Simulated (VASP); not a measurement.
Wanted: the native input for a VASP 6.6.1 run.

* Task: single point
* Functional: PBE
* Dispersion: D3(BJ)
* Potentials or basis: VASP PAW PBE potentials, release 64 (O, C, H)
* Cutoff: 520 eV
* k mesh: 1 × 1 × 1
* Occupations: fermi-dirac, width 0.02 eV
* Spin: no spin polarisation
* Dipole correction: no
* Further INCAR settings: LREAL = Auto; ALGO = Normal; EDIFF = 1e-06; NBANDS = 98

The structure of H2CO2 lies in POSCAR:

```
H2CO2
1.0
    7.3876590000      0.0000000000      0.0000000000
    0.0000000000      7.3876590000      0.0000000000
    0.0000000000      0.0000000000      7.3876590000
O C H
16 8 16
Direct
    0.0260569688      0.2581331921      0.6360878324
    0.3157157091      0.1945135800      0.6890274714
    0.8231024199      0.8123683023      0.1733160667
    0.8835816596      1.0737636916      0.0386184582
    0.2371793284      0.4646668180      0.1840501842
    0.2982676921      0.5044493797     -0.1072328866
    0.5720079933      0.9657727840      0.5461946741
    0.3714031739      0.7286882083      0.4976542637
    0.6984891966      0.3765062789      0.8250110082
    0.8247538226      0.6642835031      0.8383711268
    0.8036645979      0.4330059089      0.2564953255
    0.6292385721      0.4080995076      0.5026084718
    0.4765921112      0.8612877232      0.8639272603
    0.5300867298      1.0470569906      1.0909815951
    0.2030413153      1.0105501621      0.3464561643
    0.2502416530      0.8155222108      0.1173849524
    0.2027705935      0.2814017269      0.6022476132
    0.8443676136      0.9850211007      0.1737086132
    0.2973878464      0.4043635474      0.0182466462
    0.5220869020      0.7993465860      0.5057082359
    0.8200297280      0.4993056664      0.8721301294
    0.6679923911      0.3486760826      0.3550380439
    0.5504450057      1.0064081193      0.9353978033
    0.2137889689      0.9698471464      0.1690792713
    0.0282633511      0.1723008601      0.7450398022
    0.2305872537      0.3878901287      0.4910486529
    0.8658358487      0.7547451771      0.0606958172
    0.8195018205      1.0411958646      0.3109916145
    0.2146011341      0.6062949034      0.1588053807
    0.3603035820      0.2776386945      0.0228759882
    0.4699729644      1.0379607397      0.5773547480
    0.6506391267      0.7322211272      0.4845107225
    0.6020445719      0.4375811065      0.7648837067
    0.9219835404      0.4326945789      0.9531977586
    0.8324829286      0.5489424999      0.3131438525
    0.6044269233      0.2450437953      0.2787757258
    0.3824892297      0.7940269035      0.9452250029
    0.6241219309      1.0876923258      0.8335658156
    0.2338223786      0.8891449917      0.4254121637
    0.2053153780      1.0792458071      0.0756531941
```

These files were run (other wordings do the same):

INCAR

```
SYSTEM = H2CO2
ALGO = Normal
EDIFF = 1E-6
ENCUT = 520
GGA = PE
GGA_COMPAT = .False.
ISIF = 2
ISMEAR = -1
IVDW = 12
LASPH = .True.
LCHARG = .False.
LREAL = Auto
LWAVE = .False.
NBANDS = 98
NELM = 120
PREC = Accurate
SIGMA = 0.02
```

KPOINTS

```
k-points
0
Gamma
  1 1 1
  0 0 0
```

Potentials or basis: VASP PAW PBE potentials, release 64 (O, C, H).

Command:

```bash
$ cat potpaw_PBE.64/O/POTCAR potpaw_PBE.64/C/POTCAR potpaw_PBE.64/H/POTCAR > POTCAR
$ mpirun -np 1 vasp_gam > vasp.out
```

It gave:

```
Pressure                   : 3.5 GPa
Largest force              : 3.787 eV/Å
Band gap on the k mesh     : 4.29 eV
Dispersion energy per atom : -0.059 eV
```

Caveat: the k points lie up to 0.85 Å⁻¹ apart.

Wall time 2.2 min on 1 thread of Intel Xeon 8481C, on a shared host, peak memory 0.38 GiB.
